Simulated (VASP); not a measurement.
# KTaSe3 (P4/mmm) in VASP: notebook

KTaSe3 is run at these levels: PBE; tasks: single point.

Program: VASP 6.6.1. These are calculated values, not measurements. Logs are shortened: lines on timing, memory, paths and dates and some standing lists are left out, and cuts for length are marked.

**1. The cell of the first run**

The structure is tetragonal, space group P4/mmm (No. 123). The conventional cell has a = 5.276 Å, b = 5.276 Å, c = 5.360 Å, α = 90.00°, β = 90.00°, γ = 90.00°. Within 3.5 Å of K (site symmetry 4/mmm) lie 2 Se at 2.68 Å. Ta (site symmetry 4/mmm) has 4 K at 3.73 Å and 16 Se at 3.76 to 4.59 Å within 4.9 Å. Se (site symmetry mmm) has 2 Se at 2.64 Å within 3.5 Å. Within 3.5 Å of Se (site symmetry 4/mmm) lie 4 Se at 2.64 Å and 2 K at 2.68 Å.

The cell was generated, and may not be a known phase.

**2. Single point, PBE, collinear spin**

Contents of INCAR:

```
SYSTEM = KTaSe3
PREC = Accurate ; ENCUT = 520
EDIFF = 1E-7 ; ISMEAR = 0
SIGMA = 0.1 ; LREAL = .FALSE.
LASPH = .TRUE. ; NELM = 150
ALGO = Normal ; ISIF = 2
LWAVE = .FALSE. ; LCHARG = .FALSE.
ISPIN = 2 ; MAGMOM = 0 1 0 0 0
LORBIT = 11 ; LMAXMIX = 4
GGA = PE ; NBANDS = 31
```

Contents of KPOINTS:

```
Automatic mesh
0
G
  4 4 4
  0 0 0
```

Contents of POSCAR:

```
KTaSe3
1.0
    5.2757005532      0.0000000000      0.0000000000
    0.0000000000      5.2757005532      0.0000000000
    0.0000000000      0.0000000000      5.3604366010
K Ta Se
1 1 3
Direct
    0.5000000000      0.5000000000      0.0000000000
    0.0000000000      0.0000000000      0.0000000000
    0.0000000000      0.5000000000      0.5000000000
    0.5000000000      0.0000000000      0.5000000000
    0.5000000000      0.5000000000      0.5000000000
```

Potentials or basis: VASP PAW PBE potentials, release 64 (K_sv, Ta_pv, Se).

Started as:

```sh
$ cat potpaw_PBE.64/K_sv/POTCAR potpaw_PBE.64/Ta_pv/POTCAR potpaw_PBE.64/Se/POTCAR > POTCAR
$ mpirun -np 1 vasp_std > vasp.out
```

OUTCAR:

```text
SYSTEM = KTaSe3
   PREC = Accurate
   ENCUT = 520
   EDIFF = 1E-7
   ISMEAR = 0
   LREAL = .FALSE.
   LASPH = .TRUE.
   NELM = 150
   ISIF = 2
   ISPIN = 2
   LORBIT = 11
   GGA = PE

 ion  position               nearest neighbor table
   1  0.500  0.500  0.000-   5 2.68   5 2.68
   2  0.000  0.000  0.000-
   3  0.000  0.500  0.500-   5 2.64   5 2.64
   4  0.500  0.000  0.500-   5 2.64   5 2.64
   5  0.500  0.500  0.500-   3 2.64   4 2.64   4 2.64   3 2.64   1 2.68   1 2.68

  LATTYP: Found a simple tetragonal cell.
 ALAT       =     5.2757005532
 C/A-ratio  =     1.0160615727

  Lattice vectors:

 A1 = (   5.2757005532,   0.0000000000,   0.0000000000)
 A2 = (   0.0000000000,   5.2757005532,   0.0000000000)
 A3 = (   0.0000000000,   0.0000000000,   5.3604366010)

Analysis of symmetry for initial positions (statically):
=====================================================================
 Subroutine PRICEL returns:
 Original cell was already a primitive cell.

 Routine SETGRP: Setting up the symmetry group for a
 simple tetragonal supercell.

 Subroutine GETGRP returns: Found 16 space group operations
 (whereof 16 operations were pure point group operations)
 out of a pool of 16 trial point group operations.

The static configuration has the point symmetry D_4h.

Analysis of symmetry for dynamics (positions and initial velocities):
=====================================================================
 Subroutine PRICEL returns:
 Original cell was already a primitive cell.

 Routine SETGRP: Setting up the symmetry group for a
 simple tetragonal supercell.

 Subroutine GETGRP returns: Found 16 space group operations
 (whereof 16 operations were pure point group operations)
 out of a pool of 16 trial point group operations.

The dynamic configuration has the point symmetry D_4h.

Analysis of structural, dynamic, and magnetic symmetry:
=====================================================================
 Subroutine PRICEL returns:
 Original cell was already a primitive cell.

 Routine SETGRP: Setting up the symmetry group for a
 simple tetragonal supercell.

 Subroutine GETGRP returns: Found 16 space group operations
 (whereof 16 operations were pure point group operations)
 out of a pool of 16 trial point group operations.

The overall configuration has the point symmetry D_4h.

 Subroutine INISYM returns: Found 16 space group operations
 (whereof 16 operations are pure point group operations),
 and found     1 'primitive' translations

----------------------------------------------------------------------------------------

                                     Primitive cell

  volume of cell :     149.1971

  direct lattice vectors                    reciprocal lattice vectors
     5.275700553  0.000000000  0.000000000     0.189548287  0.000000000  0.000000000
     0.000000000  5.275700553  0.000000000     0.000000000  0.189548287  0.000000000
     0.000000000  0.000000000  5.360436601     0.000000000  0.000000000  0.186551969

  length of vectors
     5.275700553  5.275700553  5.360436601     0.189548287  0.189548287  0.186551969

  position of ions in fractional coordinates (direct lattice)
     0.500000000  0.500000000  0.000000000
     0.000000000  0.000000000  0.000000000
     0.000000000  0.500000000  0.500000000
     0.500000000  0.000000000  0.500000000
     0.500000000  0.500000000  0.500000000

  ion indices of the primitive-cell ions
   primitive index   ion index
                 1           1
                 2           2
                 3           3
                 4           4
                 5           5

----------------------------------------------------------------------------------------

 KPOINTS: Automatic mesh

Automatic generation of k-mesh.
 Grid dimensions read from file:
 generate k-points for:    4    4    4

 Generating k-lattice:

  Cartesian coordinates                     Fractional coordinates (reciprocal lattice)
     0.047387072  0.000000000  0.000000000     0.250000000  0.000000000  0.000000000
     0.000000000  0.047387072  0.000000000     0.000000000  0.250000000  0.000000000
     0.000000000  0.000000000  0.046637992     0.000000000  0.000000000  0.250000000

  Length of vectors
     0.047387072  0.047387072  0.046637992

  Shift w.r.t. Gamma in fractional coordinates (k-lattice)
     0.000000000  0.000000000  0.000000000

 Subroutine IBZKPT returns following result:
 ===========================================

 Found     18 irreducible k-points:

 Following reciprocal coordinates:
            Coordinates               Weight
  0.000000  0.000000  0.000000      1.000000
  0.250000  0.000000  0.000000      4.000000
  0.500000  0.000000  0.000000      2.000000
  0.250000  0.250000  0.000000      4.000000
  0.500000  0.250000  0.000000      4.000000
  0.500000  0.500000  0.000000      1.000000
[... 10 lines left out ...]
  0.500000  0.250000  0.500000      4.000000
  0.500000  0.500000  0.500000      1.000000
   k-points           NKPTS =     18   k-points in BZ     NKDIM =     18   number of bands    NBANDS=     31
   number of dos      NEDOS =    301   number of ions     NIONS =      5
   total plane-waves  NPLWV =  64000
   dimension x,y,z NGX =    40 NGY =   40 NGZ =   40
   dimension x,y,z NGXF=    80 NGYF=   80 NGZF=   80
   ions per type =               1   1   3
   NGX,Y,Z   is equivalent  to a cutoff of  12.60, 12.60, 12.41 a.u.
   NGXF,Y,Z  is equivalent  to a cutoff of  25.21, 25.21, 24.81 a.u.
 SYSTEM =  KTaSe3
   PREC   = accura    normal or accurate (medium, high low for compatibility)
   ISTART =      0    job   : 0-new  1-cont  2-samecut
   ICHARG =      2    charge: 1-file 2-atom 10-const
   ISPIN  =      2    spin polarized calculation?
   LNONCOLLINEAR =      F non collinear calculations
   LSORBIT =      F    spin-orbit coupling
   LASPH  =      T    aspherical Exc in radial PAW
   ENCUT  =  520.0 eV  38.22 Ry    6.18 a.u.   9.81  9.81  9.97*2*pi/ulx,y,z
   NELM   =    150;   NELMIN=  2; NELMDL= -5     # of ELM steps
   EDIFF  = 0.1E-06   stopping-criterion for ELM
   LREAL  =      F    real-space projection
   EDIFFG = 0.1E-05   stopping-criterion for IOM
   NSW    =      0    number of steps for IOM
   IBRION =     -1    ionic relax: 0-MD 1-quasi-New 2-CG
   NFREE  =      0    steps in history (QN), initial steepest desc. (CG)
   ISIF   =      2    stress and relaxation
   ISYM   =      2    0-nonsym 1-usesym 2-fastsym
   POTIM  = 0.5000    time-step for ionic-motion
   TEBEG  =    0.0;   TEEND  =   0.0 temperature during run
   PSTRESS=    0.0 pullay stress
   NELECT =      38.0000    total number of electrons
   NUPDOWN=      -1.0000    fix difference up-down
   EMIN   =  10.00;   EMAX   =-10.00  energy-range for DOS
   EFERMI =   0.00;   METHOD = LEGACY
   ISMEAR =     0;   SIGMA  =   0.10  broadening in eV -4-tet -1-fermi 0-gaus
   EFERMI_NEDOS =   21; number of points for ismear=-14 and -15
   IALGO  =     38    algorithm
   IMIX   =      4    mixing-type and parameters
     AMIX     =   0.40;   BMIX     =  1.00
     AMIX_MAG =   1.60;   BMIX_MAG =  1.00
  volume/ion in A,a.u.               =      29.84       201.37
  Fermi-wavevector in a.u.,A,eV,Ry     =   1.037726  1.961017 14.651767  1.076875
  Thomas-Fermi vector in A             =   2.172177
   LORBIT       =     11    0 simple, 1 ext, 2 COOP (PROOUT), +10 PAW based schemes
   GGA     = PE    functional components
   LHFCALC =     F    Hartree Fock is set to
   AEXX    =    0.0000 exact exchange contribution
   IVDW    =     0    specifies the selected vdW correction
   LEPSILON=     F    determine dielectric tensor
   LRPA    =     F    only Hartree local field effects (RPA)
 spin polarized calculation
 Gauss-broadening in eV      SIGMA  =   0.10
  energy-cutoff  :      520.00
  volume of cell :      149.20
 maximum number of plane-waves:      4044
 NGX is ok and might be reduce to    40

 number of electron      37.9999989 magnetization       2.9786252

 Free energy of the ion-electron system (eV)
  ---------------------------------------------------
  ext. energy  EPLUGINS =         0.00000000
  ---------------------------------------------------
  free energy    TOTEN  =       -18.08933544 eV

  energy without entropy =      -18.07660213  energy(sigma->0) =      -18.08296878

 E-fermi :   2.0441     XC(G=0):  -8.7739

 val. band max:        2.0397022745   @ k =   0.5000   0.2500   0.5000
 cond. band min:       2.0558537288   @ k =   0.5000   0.5000   0.2500
 fundamental gap:      0.0161514543
 Fermi energy:         2.0440983899

 spin component 1

 k-point     1 :       0.0000    0.0000    0.0000
  band No.  band energies     occupation
      1     -33.9643      1.00000
      2     -33.7932      1.00000
      3     -33.7931      1.00000
      4     -27.7182      1.00000
      5     -12.3924      1.00000
      6     -11.5508      1.00000
[... 601 lines left out ...]
     30       9.1125      0.00000
     31       9.1776      0.00000
 Fermi energy:         2.0440983899

 spin component 2

 k-point     1 :       0.0000    0.0000    0.0000
  band No.  band energies     occupation
      1     -32.6928      1.00000
      2     -32.3393      1.00000
      3     -32.3393      1.00000
      4     -27.6952      1.00000
      5     -12.4810      1.00000
      6     -11.5432      1.00000
[... 601 lines left out ...]
     30       9.1218      0.00000
     31       9.2622      0.00000

------------------------ aborting loop because EDIFF is reached ----------------------------------------

  FORCE on cell =-STRESS in cart. coord.  units (eV):
  Direction    XX          YY          ZZ          XY          YZ          ZX
  --------------------------------------------------------------------------------------
  -------------------------------------------------------------------------------------
  Total        0.0028847      0.0028847      0.1704579      0.0000000      0.0000000      0.0000000
  in kB        0.0309773      0.0309773      1.8304899      0.0000000      0.0000000      0.0000000
  external PRESSURE =       0.6308149 kB  Pullay stress =       0.0000000 kB

 VOLUME and BASIS-vectors are now :
 -----------------------------------------------------------------------------
  energy-cutoff  :      520.00
  volume of cell :      149.20
      direct lattice vectors                 reciprocal lattice vectors
     5.275700553  0.000000000  0.000000000     0.189548287  0.000000000  0.000000000
     0.000000000  5.275700553  0.000000000     0.000000000  0.189548287  0.000000000
     0.000000000  0.000000000  5.360436601     0.000000000  0.000000000  0.186551969

 POSITION                                       TOTAL-FORCE (eV/Angst)
 -----------------------------------------------------------------------------------
      2.63785      2.63785      0.00000         0.000000      0.000000      0.000000
      0.00000      0.00000      0.00000         0.000000      0.000000      0.000000
      0.00000      2.63785      2.68022         0.000000      0.000000      0.000000
      2.63785      0.00000      2.68022         0.000000      0.000000      0.000000
      2.63785      2.63785      2.68022         0.000000      0.000000      0.000000
 -----------------------------------------------------------------------------------
    total drift:                                0.000000     -0.000000     -0.000000

  FREE ENERGIE OF THE ION-ELECTRON SYSTEM (eV)
  ---------------------------------------------------
  free  energy   TOTEN  =       -18.0893354412 eV

  energy  without entropy=      -18.0766021278  energy(sigma->0) =      -18.08296878

 total charge

# of ion       s       p       d       tot
------------------------------------------
    1        1.974   5.597   0.080   7.651
    2        0.302   5.939   2.221   8.461
    3        1.505   2.140   0.034   3.679
    4        1.505   2.140   0.034   3.679
    5        1.523   2.262   0.065   3.850
--------------------------------------------------
tot          6.809  18.077   2.433  27.320

 magnetization (x)

# of ion       s       p       d       tot
------------------------------------------
    1        0.003   0.009   0.007   0.019
    2        0.142   0.009   2.040   2.191
    3        0.001  -0.152   0.001  -0.149
    4        0.001  -0.152   0.001  -0.149
    5       -0.004  -0.006  -0.001  -0.011
--------------------------------------------------
tot          0.143  -0.292   2.049   1.900
```

Wall time 1.8 min (1 thread of Intel Xeon 8481C, shared host); peak memory 0.37 GiB.

Results:

```yaml
Free_energy: -18.0893 eV
Pressure: 0.1 GPa
Net_moment: 2.98 μB per cell
Site_moments: K +0.02; Ta +2.19; Se -0.15, -0.01 (each value once) μB
Valence_electrons_inside_the_program's_atomic_spheres: K 7.65; Ta 8.46; Se 3.68, 3.85 (each value once)
```

Stress tensor (GPa, compression positive):
```
0.00 0.00 0.00
0.00 0.00 0.00
0.00 0.00 0.18
```

Caveat: spin-orbit coupling is left out, which moves the levels of the heavy elements.

**3. Single point, PBE, collinear spin**

This run uses another cell than the first one, of 30.95 Å³/atom.

Contents of INCAR:

```
  ALGO = Normal
  EDIFF = 1E-6
  ENCUT = 520
  GGA = PE
  ISIF = 2
  ISMEAR = 0
  ISPIN = 2
  LASPH = True
  LCHARG = True
  LELF = True
  LMAXMIX = 4
  LORBIT = 11
  LREAL = False
  LVHAR = True
  LWAVE = False
  MAGMOM = 0 1 0 0 0
  NBANDS = 31
  NELM = 150
  PREC = Accurate
  SIGMA = 0.1
```

Contents of KPOINTS:

```
k-points
0
Gamma
  4 4 4
```

Edit POSCAR of step 2 so:

```diff
@@ -2,5 +2,5 @@
 1.0
-    5.2757005532      0.0000000000      0.0000000000
-    0.0000000000      5.2757005532      0.0000000000
-    0.0000000000      0.0000000000      5.3604366010
+    4.9077116000      0.0000000000      0.0000000000
+    0.0000000000      4.9077116000      0.0000000000
+    0.0000000000      0.0000000000      6.4258549000
 K Ta Se
```

Potentials or basis: VASP PAW PBE potentials, release 64 (K_sv, Ta_pv, Se).

Started as:

```sh
$ cat potpaw_PBE.64/K_sv/POTCAR potpaw_PBE.64/Ta_pv/POTCAR potpaw_PBE.64/Se/POTCAR > POTCAR
$ mpirun -np 1 vasp_std > vasp.out
```

Wall time 2.5 min (1 thread of Intel Xeon 8481C, shared host); peak memory 0.41 GiB.

It converged, with:

* Free energy: -16.5295 eV
* Pressure: 3.3 GPa
* Net moment: 3.36 μB per cell
* Site moments: K +0.04; Ta +2.26; Se -0.10, +0.03 (each value once) μB
* Valence electrons inside the program's atomic spheres: K 7.58; Ta 8.54; Se 3.74, 3.86 (each value once)

Stress tensor (GPa, compression positive):
```
 8.76  0.00  0.00
 0.00  8.76  0.00
 0.00  0.00 -7.74
```

Levels at points of the mesh, in eV from the Fermi level:
Spin up:
```csv
k point,band 19,band 20,band 21,band 22,band 23,band 24
"(0.00, 0.00, 0.00)",-0.57,-0.31,-0.20,-0.20,0.42,4.57
"(0.50, 0.00, 0.00)",-0.32,-0.31,-0.11,0.03,0.48,0.77
"(0.50, 0.50, 0.00)",-0.53,0.16,0.25,0.45,0.45,0.77
"(0.00, 0.00, 0.50)",-0.41,0.01,0.35,0.35,1.38,2.19
"(0.50, 0.00, 0.50)",-0.35,-0.20,-0.02,0.02,0.27,0.33
"(0.50, 0.50, 0.50)",-0.55,-0.35,-0.35,-0.20,0.23,0.73
```
Spin down:
```
           k point  band 13  band 14  band 15  band 16  band 17  band 18  band 19  band 20  band 21  band 22
(0.00, 0.00, 0.00)    -4.25    -1.64    -1.13    -0.76    -0.76     0.51     0.64     1.44     1.47     1.47
(0.50, 0.00, 0.00)    -2.32    -2.27    -1.77    -0.58    -0.36    -0.11     0.32     1.29     1.65     1.92
(0.50, 0.50, 0.00)    -2.26    -2.26    -1.24    -0.53    -0.53     0.55     0.56     0.67     1.30     2.00
(0.00, 0.00, 0.50)    -4.75    -1.44    -1.08    -0.83    -0.83     0.72     1.23     1.62     1.88     1.88
(0.50, 0.00, 0.50)    -2.68    -2.19    -1.82    -0.36    -0.26     0.05     0.70     1.38     1.49     1.88
(0.50, 0.50, 0.50)    -2.18    -2.18    -1.24    -0.54    -0.54    -0.17     0.66     0.71     1.26     1.26
```

Caveat: the stress differs along the axes, from -8 to 9 GPa; spin-orbit coupling is left out, which moves the levels of the heavy elements.
